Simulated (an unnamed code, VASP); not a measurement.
## Ti5B12 in VASP and in the unnamed code

```
CELL_PARAMETERS angstrom
4.60510 2.65876 0.00000
-4.60510 2.65876 0.00000
0.00000 0.00000 6.73805
ATOMIC_POSITIONS crystal
Ti 0.00089 0.00051 0.99979
Ti 0.33423 0.66719 0.99980
Ti 0.66755 0.33384 0.99982
Ti 0.33425 0.66721 0.49979
Ti 0.66758 0.33387 0.49981
B 0.00091 0.66826 0.25006
B 0.33316 0.33278 0.25005
B 0.66863 0.00051 0.25005
B 0.00090 0.33278 0.25006
B 0.33317 0.00052 0.25004
B 0.66863 0.66825 0.25005
B 0.00090 0.66827 0.74957
B 0.33317 0.33280 0.74957
B 0.66864 0.00053 0.74959
B 0.00091 0.33278 0.74956
B 0.33318 0.00054 0.74959
B 0.66863 0.66825 0.74957
```

Alike in both runs: functional PBE; k mesh 4 × 4 × 3; occupations fermi-dirac, width 1 eV; no spin polarisation.

The unnamed code relaxed the structure, and its values are those at the end. VASP's run is a single point on that final structure, the one shown.

|  | VASP | unnamed code |
| --- | --- | --- |
| version | VASP 6.6.1 | unnamed code |
| potentials or method | VASP PAW PBE potentials, release 64 (Ti_sv, B), cutoff 420 eV | plane-wave PAW DFT |
| valence electrons in the cell | 96 | 96 |

VASP gave:

- rms of the force components (eV/Å): 0.006

Which values does the unnamed code return?

rms of the force components (eV/Å): 0.001.

The functional is the same, so the differences come from potentials, cutoffs and numerics.

Cost of the runs:

- unnamed code: 16 s of wall time on 4 threads of an Intel Xeon 6975P-C (Granite Rapids), started by `dft run input.yaml --threads 4 --pin off --max-ram 9420MiB --backend cpu --events-out ev --progress --plain --runs-dir out`.

Each run was timed once on a host shared with other jobs, which can slow it. The unnamed code's time covers its whole relaxation, of 4 steps. The unnamed code was a development build.
